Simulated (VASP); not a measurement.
# Ti8O16F (a cell with a defect) in VASP: settings compared

Ti8O16F (a cell with a defect) is run at these levels: PBE, LDA; tasks: single point.

Program: VASP 6.6.1. These are calculated values, not measurements. Logs are shortened: lines on timing, memory, paths and dates and some standing lists are left out, and cuts for length are marked.

**1. The cell of the first run**

The cell holds a defect, 25 atoms: a = 6.567 Å, b = 6.567 Å, c = 5.927 Å, α = 90.00°, β = 90.00°, γ = 90.00°.

**2. Single point, PBE**

The input, INCAR:

```
  PREC = Accurate
  ENCUT = 520
  EDIFF = 1E-6
  ISMEAR = -1
  SIGMA = 0.01
  LREAL = False
  LASPH = True
  NELM = 120
  ALGO = Normal
  ISIF = 2
  LWAVE = False
  LCHARG = True
  GGA = PE
  LELF = True
  LVHAR = True
  NBANDS = 118
  NELECT = 200.0
  GGA_COMPAT = False
```

The input, KPOINTS:

```
Automatic mesh
0
Gamma
  1 1 1
  0.25 0.25 0.25
```

The input, POSCAR:

```
Ti8O16F
1.0
    4.6435389800      4.6435389800      0.0000000000
   -4.6435389800      4.6435389800      0.0000000000
    0.0000000000      0.0000000000      5.9273749100
Ti O F
8 16 1
Direct
    0.0064739416      0.5042858497     -0.0046713765
    0.5195581453      0.0028322148     -0.0022304984
    0.0082964739     -0.0266408876      0.2302985758
    0.4889476560      0.4943803659      0.2482997992
   -0.0013056852      0.4756942947      0.4932627081
    0.4881222080      0.0033281728      0.4967435070
   -0.0032734731      0.0051690101      0.7394872210
    0.5052512771      0.5102078415      0.7469778894
    0.2159685758      0.4304567074      0.2851358360
    0.6915570245      0.0061946287      0.2525539590
    0.0007592270      0.1996176847      0.0021869715
    0.5201939750      0.7027428894      0.0008044033
   -0.0790510216      0.8241609506     -0.0379177972
    0.5140988393      0.3156954225     -0.0017490036
    0.3091939157      0.0420694218      0.2530855603
    0.8222304187      0.5114739017      0.2512149177
    0.2079855481      0.5067891128      0.7600563603
    0.6806956965      0.0278212373      0.7399041003
   -0.0181733157      0.1935880164      0.4939751651
    0.5022496872      0.7053617971      0.4998443738
   -0.0063719719      0.8099429156      0.5022312651
    0.5246497360      0.3202821181      0.5071217943
    0.2981392007      0.0032899476      0.7510245374
    0.8191570086      0.4974291182      0.7555147208
    0.1797408191      0.7333237676      0.1517133661
```

Potentials or basis: VASP PAW PBE potentials, release 64 (Ti_sv, O, F).

On the command line:

```console
$ cat potpaw_PBE.64/Ti_sv/POTCAR potpaw_PBE.64/O/POTCAR potpaw_PBE.64/F/POTCAR > POTCAR
$ mpirun -np 1 vasp_std > vasp.out
```

OUTCAR:

```text
PREC = Accurate
   ENCUT = 520
   EDIFF = 1E-6
   ISMEAR = -1
   LREAL = False
   LASPH = True
   NELM = 120
   ISIF = 2
   GGA = PE
   NELECT = 200.0

 ion  position               nearest neighbor table
   1  0.006  0.504  0.995-  24 1.88  17 1.92  16 1.94  11 2.00  25 2.10  13 2.18   9 2.25
   2  0.520  0.003  0.998-  18 1.87  10 1.89  12 1.97  14 2.05  23 2.06  15 2.07
   3  0.008  0.973  0.230-  21 1.94  13 1.95  25 1.99  11 2.01  15 2.03  10 2.10  19 2.14   7 2.92

   4  0.489  0.494  0.248-   9 1.85  14 1.90  22 1.93  12 2.02  20 2.04  16 2.19
   5  0.999  0.476  0.493-  19 1.86  16 1.86   9 1.91  24 1.96  17 2.11  21 2.20
   6  0.488  0.003  0.497-  15 1.88  18 1.92  23 1.96  20 1.96  10 1.97  22 2.10
   7  0.997  0.005  0.739-  13 1.84  21 1.90  19 1.91  23 1.98  11 2.01  18 2.08   3 2.92
   8  0.505  0.510  0.747-  22 1.90  20 1.95  17 1.95  14 1.96  12 1.97  24 2.06
   9  0.216  0.430  0.285-   4 1.85   5 1.91   1 2.25
  10  0.692  0.006  0.253-   2 1.89   6 1.97   3 2.10
  11  0.001  0.200  0.002-   1 2.00   3 2.01   7 2.01
  12  0.520  0.703  0.001-   8 1.97   2 1.97   4 2.02
  13  0.921  0.824  0.962-   7 1.84   3 1.95   1 2.18
  14  0.514  0.316  0.998-   4 1.90   8 1.96   2 2.05
[... 8 lines left out ...]
  23  0.298  0.003  0.751-   6 1.96   7 1.98   2 2.06
  24  0.819  0.497  0.756-   1 1.88   5 1.96   8 2.06
  25  0.180  0.733  0.152-   3 1.99   1 2.10

  LATTYP: Found a simple tetragonal cell.
 ALAT       =     6.5669558029
 C/A-ratio  =     0.9026061828

  Lattice vectors:

 A1 = (   4.6435389800,   4.6435389800,   0.0000000000)
 A2 = (  -4.6435389800,   4.6435389800,   0.0000000000)
 A3 = (   0.0000000000,   0.0000000000,   5.9273749100)

Analysis of symmetry for initial positions (statically):
=====================================================================
 Subroutine PRICEL returns:
 Original cell was already a primitive cell.

 Routine SETGRP: Setting up the symmetry group for a
 simple tetragonal supercell.

 Subroutine GETGRP returns: Found  1 space group operations
 (whereof  1 operations were pure point group operations)
 out of a pool of 16 trial point group operations.

The static configuration has the point symmetry C_1 .

Analysis of symmetry for dynamics (positions and initial velocities):
=====================================================================
 Subroutine PRICEL returns:
 Original cell was already a primitive cell.

 Routine SETGRP: Setting up the symmetry group for a
 simple tetragonal supercell.

 Subroutine GETGRP returns: Found  1 space group operations
 (whereof  1 operations were pure point group operations)
 out of a pool of 16 trial point group operations.

The dynamic configuration has the point symmetry C_1 .

 Subroutine INISYM returns: Found  1 space group operations
 (whereof  1 operations are pure point group operations),
 and found     1 'primitive' translations

----------------------------------------------------------------------------------------

                                     Primitive cell

  volume of cell :     255.6175

  direct lattice vectors                    reciprocal lattice vectors
     4.643538980  4.643538980  0.000000000     0.107676495  0.107676495  0.000000000
    -4.643538980  4.643538980  0.000000000    -0.107676495  0.107676495  0.000000000
     0.000000000  0.000000000  5.927374910     0.000000000  0.000000000  0.168708748

  length of vectors
     6.566955803  6.566955803  5.927374910     0.152277559  0.152277559  0.168708748

  position of ions in fractional coordinates (direct lattice)
     0.006473942  0.504285850  0.995328624
     0.519558145  0.002832215  0.997769502
     0.008296474  0.973359112  0.230298576
     0.488947656  0.494380366  0.248299799
     0.998694315  0.475694295  0.493262708
     0.488122208  0.003328173  0.496743507
[... 17 lines left out ...]
     0.819157009  0.497429118  0.755514721
     0.179740819  0.733323768  0.151713366

  ion indices of the primitive-cell ions
   primitive index   ion index
                 1           1
                 2           2
                 3           3
                 4           4
                 5           5
                 6           6
[... 17 lines left out ...]
                24          24
                25          25

----------------------------------------------------------------------------------------

 KPOINTS: Automatic mesh

Automatic generation of k-mesh.
 Grid dimensions read from file:
 generate k-points for:    1    1    1

 Generating k-lattice:

  Cartesian coordinates                     Fractional coordinates (reciprocal lattice)
     0.107676495  0.107676495  0.000000000     1.000000000  0.000000000  0.000000000
    -0.107676495  0.107676495  0.000000000     0.000000000  1.000000000  0.000000000
     0.000000000  0.000000000  0.168708748     0.000000000  0.000000000  1.000000000

  Length of vectors
     0.152277559  0.152277559  0.168708748

  Shift w.r.t. Gamma in fractional coordinates (k-lattice)
     0.250000000  0.250000000  0.250000000

 Subroutine IBZKPT returns following result:
 ===========================================

 Found      4 irreducible k-points:

 Following reciprocal coordinates:
            Coordinates               Weight
  0.250000  0.250000  0.250000      2.000000
 -0.250000  0.250000  0.250000      2.000000
 -0.250000 -0.250000  0.250000      2.000000
  0.250000 -0.250000  0.250000      2.000000
   k-points           NKPTS =      4   k-points in BZ     NKDIM =      4   number of bands    NBANDS=    118
   number of dos      NEDOS =    301   number of ions     NIONS =     25
   total plane-waves  NPLWV = 120000
   dimension x,y,z NGX =    50 NGY =   50 NGZ =   48
   dimension x,y,z NGXF=   100 NGYF=  100 NGZF=   96
   ions per type =               8  16   1
   NGX,Y,Z   is equivalent  to a cutoff of  12.66, 12.66, 13.46 a.u.
   NGXF,Y,Z  is equivalent  to a cutoff of  25.32, 25.32, 26.93 a.u.
 SYSTEM =  unknown system
   PREC   = accura    normal or accurate (medium, high low for compatibility)
   ISTART =      0    job   : 0-new  1-cont  2-samecut
   ICHARG =      2    charge: 1-file 2-atom 10-const
   ISPIN  =      1    spin polarized calculation?
   LNONCOLLINEAR =      F non collinear calculations
   LSORBIT =      F    spin-orbit coupling
   LASPH  =      T    aspherical Exc in radial PAW
   ENCUT  =  520.0 eV  38.22 Ry    6.18 a.u.  12.21 12.21 11.02*2*pi/ulx,y,z
   NELM   =    120;   NELMIN=  2; NELMDL= -5     # of ELM steps
   EDIFF  = 0.1E-05   stopping-criterion for ELM
   LREAL  =      F    real-space projection
   EDIFFG = 0.1E-04   stopping-criterion for IOM
   NSW    =      0    number of steps for IOM
   IBRION =     -1    ionic relax: 0-MD 1-quasi-New 2-CG
   NFREE  =      0    steps in history (QN), initial steepest desc. (CG)
   ISIF   =      2    stress and relaxation
   ISYM   =      2    0-nonsym 1-usesym 2-fastsym
   POTIM  = 0.5000    time-step for ionic-motion
   TEBEG  =    0.0;   TEEND  =   0.0 temperature during run
   PSTRESS=    0.0 pullay stress
   NELECT =     200.0000    total number of electrons
   NUPDOWN=      -1.0000    fix difference up-down
   EMIN   =  10.00;   EMAX   =-10.00  energy-range for DOS
   EFERMI =   0.00;   METHOD = LEGACY
   ISMEAR =    -1;   SIGMA  =   0.01  broadening in eV -4-tet -1-fermi 0-gaus
   EFERMI_NEDOS =   21; number of points for ismear=-14 and -15
   IALGO  =     38    algorithm
   IMIX   =      4    mixing-type and parameters
     AMIX     =   0.40;   BMIX     =  1.00
     AMIX_MAG =   1.60;   BMIX_MAG =  1.00
  volume/ion in A,a.u.               =      10.22        69.00
  Fermi-wavevector in a.u.,A,eV,Ry     =   1.508532  2.850713 30.962369  2.275670
  Thomas-Fermi vector in A             =   2.618974
   LORBIT       =      0    0 simple, 1 ext, 2 COOP (PROOUT), +10 PAW based schemes
   GGA     = PE    functional components
   LHFCALC =     F    Hartree Fock is set to
   AEXX    =    0.0000 exact exchange contribution
   IVDW    =     0    specifies the selected vdW correction
   LEPSILON=     F    determine dielectric tensor
   LRPA    =     F    only Hartree local field effects (RPA)
 non-spin polarized calculation
  energy-cutoff  :      520.00
  volume of cell :      255.62
 maximum number of plane-waves:      6869
 NGX is ok and might be reduce to    50

 number of electron     200.0000004 magnetization

 Free energy of the ion-electron system (eV)
  ---------------------------------------------------
  ext. energy  EPLUGINS =         0.00000000
  ---------------------------------------------------
  free energy    TOTEN  =      -209.90863254 eV

  energy without entropy =     -209.90863254  energy(sigma->0) =     -209.90863254

 E-fermi :   5.2572     XC(G=0): -11.5223

 val. band max:        4.8574642574   @ k =  -0.2500  -0.2500   0.2500
 cond. band min:       7.0187473993   @ k =  -0.2500  -0.2500   0.2500
 fundamental gap:      2.1612831419
 Fermi energy:         5.2572257727

 k-point     1 :       0.2500    0.2500    0.2500
  band No.  band energies     occupation
      1     -52.1147      2.00000
      2     -52.0754      2.00000
      3     -52.0360      2.00000
      4     -52.0151      2.00000
      5     -52.0080      2.00000
      6     -51.8782      2.00000
[... 104 lines left out ...]
    111       7.8898      0.00000
    112       7.9116      0.00000

 k-point     2 :      -0.2500    0.2500    0.2500
  band No.  band energies     occupation
      1     -52.1147      2.00000
      2     -52.0754      2.00000
      3     -52.0360      2.00000
      4     -52.0151      2.00000
      5     -52.0080      2.00000
      6     -51.8782      2.00000
[... 104 lines left out ...]
    111       7.8650      0.00000
    112       7.9480      0.00000

 k-point     3 :      -0.2500   -0.2500    0.2500
  band No.  band energies     occupation
      1     -52.1147      2.00000
      2     -52.0754      2.00000
      3     -52.0361      2.00000
      4     -52.0150      2.00000
      5     -52.0082      2.00000
      6     -51.8782      2.00000
[... 104 lines left out ...]
    111       7.8834      0.00000
    112       7.9626      0.00000

 k-point     4 :       0.2500   -0.2500    0.2500
  band No.  band energies     occupation
      1     -52.1147      2.00000
      2     -52.0754      2.00000
      3     -52.0361      2.00000
      4     -52.0150      2.00000
      5     -52.0082      2.00000
      6     -51.8782      2.00000
[... 104 lines left out ...]
    111       7.9054      0.00000
    112       7.9625      0.00000
 [bands above 112 left out]

------------------------ aborting loop because EDIFF is reached ----------------------------------------

  FORCE on cell =-STRESS in cart. coord.  units (eV):
  Direction    XX          YY          ZZ          XY          YZ          ZX
  --------------------------------------------------------------------------------------
  -------------------------------------------------------------------------------------
  Total       20.7947993     19.3746424     20.0306814      0.0129697     -0.6699674      4.5583294
  in kB      130.3391038    121.4377448    125.5497124      0.0812923     -4.1992685     28.5710170
  external PRESSURE =     125.7755203 kB  Pullay stress =       0.0000000 kB

 VOLUME and BASIS-vectors are now :
 -----------------------------------------------------------------------------
  energy-cutoff  :      520.00
  volume of cell :      255.62
      direct lattice vectors                 reciprocal lattice vectors
     4.643538980  4.643538980  0.000000000     0.107676495  0.107676495  0.000000000
    -4.643538980  4.643538980  0.000000000    -0.107676495  0.107676495  0.000000000
     0.000000000  0.000000000  5.927374910     0.000000000  0.000000000  0.168708748

 POSITION                                       TOTAL-FORCE (eV/Angst)
 -----------------------------------------------------------------------------------
     -2.31161      2.37173      5.89969         0.071879      0.061102      0.243867
      2.39944      2.42574      5.91415        -0.058421     -0.059381      0.023116
     -4.48131      4.55836      1.36507        -0.040887      0.058470      0.031189
     -0.02523      4.56612      1.47177         0.010561      0.155450      0.146975
      2.42857      6.84638      2.92375        -0.073152      0.308968      0.244128
      2.25116      2.28207      2.94439        -0.062226      0.182540      0.089117
[... 17 lines left out ...]
      1.49396      6.11362      4.47822        -0.038691     -0.109245     -0.077492
     -2.57058      4.23985      0.89926         0.008751      0.195102     -0.132706
 -----------------------------------------------------------------------------------
    total drift:                               -0.003046     -0.000115      0.001040

  FREE ENERGIE OF THE ION-ELECTRON SYSTEM (eV)
  ---------------------------------------------------
  free  energy   TOTEN  =      -209.9086325358 eV

  energy  without entropy=     -209.9086325358  energy(sigma->0) =     -209.90863254
```

Run time: 3.7 min. Hardware: 1 thread of Intel Xeon (Emerald Rapids), shared host; peak memory 0.38 GiB.

What came out:

- Free energy: -209.9086 eV
- Largest force: 0.401 eV/Å

Forces in eV/Å, atoms in the order of the input:
```
Ti   0.072  0.061  0.244
Ti  -0.058 -0.059  0.023
Ti  -0.041  0.058  0.031
Ti   0.011  0.155  0.147
Ti  -0.073  0.309  0.244
Ti  -0.062  0.183  0.089
Ti  -0.037  0.039 -0.030
Ti   0.075  0.092  0.250
O   -0.058 -0.184 -0.082
O    0.056  0.087  0.075
O    0.001  0.031 -0.077
O   -0.006  0.040 -0.185
O   -0.001 -0.172 -0.003
O    0.003 -0.020 -0.040
O    0.032 -0.131  0.035
O   -0.060 -0.133 -0.109
O   -0.016 -0.085 -0.172
O    0.063  0.014 -0.032
O    0.033 -0.173 -0.141
O   -0.077 -0.024 -0.108
O    0.113 -0.055 -0.018
O    0.084 -0.108 -0.059
O   -0.022 -0.011  0.128
O   -0.039 -0.109 -0.077
F    0.009  0.195 -0.133
```

Caveat: the cell carries a net charge on a neutralising background, which shifts energy and pressure; the cell is charged against a uniform background, so pressure and absolute levels hang on convention.

(Part 1 of 2 ends here.)
